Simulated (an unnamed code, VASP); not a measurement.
SiBr5: VASP beside the unnamed code

```
CELL_PARAMETERS angstrom
5.25981 0.00000 0.00000
-2.62990 4.55513 0.00000
0.00000 0.00000 7.12522
ATOMIC_POSITIONS crystal
Si 0.00000 0.00000 0.50000
Br 0.00000 0.66714 0.00000
Br 0.66714 0.00000 0.00000
Br 0.33286 0.33286 0.00000
Br 0.66667 0.33333 0.50000
Br 0.33333 0.66667 0.50000
```

Change from the starting cell: species swapped into the CaMg5 type (P-62m, No. 189).

Alike in both runs: functional PBE; k mesh 3 × 3 × 4; occupations gaussian, width 0.1 eV; no spin polarisation.

The unnamed code relaxed the structure, and its values are those at the end. VASP's run is a single point on that final structure, the one shown.

|  | VASP | unnamed code |
| --- | --- | --- |
| version | VASP 6.6.1 | unnamed code |
| potentials or method | VASP PAW PBE potentials, release 64 (Si, Br) | scalar-relativistic, plane waves, PAW |
| plane-wave cutoff (eV) | 520 | 420 |
| valence electrons in the cell | 39 | 39 |

|  | VASP | unnamed code | unnamed code less VASP |
| --- | --- | --- | --- |
| gap on the k mesh at the Fermi level (eV) | none | none | - |
| pressure (GPa) | 0.1 | 0.1 | -0.01 |

A gap of «none» marks a metal or a gap that the smearing closes.

The k mesh is coarse, so the values compare programs but aren't converged.

How long it took:

- unnamed code: 139 s of wall time on 1 thread of an Intel Xeon at 2.5 GHz (Skylake/Cascade Lake), started by `dft run input.yaml --threads 1 --pin off --max-ram 2560MiB --backend cpu --events-out ev --progress --plain --runs-dir out`.

Each time is that of a single run on a host shared with other jobs, which can slow it. The unnamed code's time covers its whole relaxation, of 12 steps. The unnamed code was a development build.
